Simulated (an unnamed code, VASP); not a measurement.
# Hf2B in VASP and in the unnamed code

```
Hf B
1.0
     3.57600    0.00000    0.00000
    -1.78800    3.09691    0.00000
     0.00000    0.00000    3.86113
Hf B
2 1
Direct
  0.33333 0.66667 0.50000
  0.66667 0.33333 0.50000
  0.00000 0.00000 0.00000
```

Alike in both runs: task relaxation of cell and atoms; functional PBE; k mesh 6 × 6 × 4; occupations gaussian, width 0.1 eV; no spin polarisation.

|  | VASP | unnamed code |
| --- | --- | --- |
| version | VASP 6.6.1 | unnamed code |
| potentials or method | VASP PAW PBE potentials, release 64 (Hf_pv, B), cutoff 600 eV | scalar-relativistic, plane waves, PAW |
| valence electrons in the cell | 23 | 55 |

The unnamed code gave:

* gap on the k mesh at the Fermi level, each at its own relaxed structure (eV): none
* relaxed volume (Å³/atom): 16.69
* relaxed cell length with the largest relative difference (Å): 2.768

**Question.** Estimate VASP's values.

**Answer.** gap on the k mesh at the Fermi level, each at its own relaxed structure (eV): none; relaxed volume (Å³/atom): 16.56; relaxed cell length with the largest relative difference (Å): 2.760.

A gap of «none» marks a metal or a gap that the smearing closes. VASP's potentials hold 23 valence electrons a cell and the unnamed code's 55, so a difference there can come from the potentials and not from the codes.

The k mesh is coarse, so the values compare programs but aren't converged. Neither program's run includes spin-orbit coupling. Noted on VASP's run: the volume moved by over 15 %.

Run times:

- unnamed code: 84 s of wall time on 1 thread (processor not recorded), started by `dft run input.yaml --threads 1 --pin off --max-ram 2560MiB --backend cpu --events-out ev --progress --plain --runs-dir out`.

Each time is that of a single run on a shared host, so it is rough. The unnamed code's time covers its whole relaxation, of 14 steps. The unnamed code was a development build.
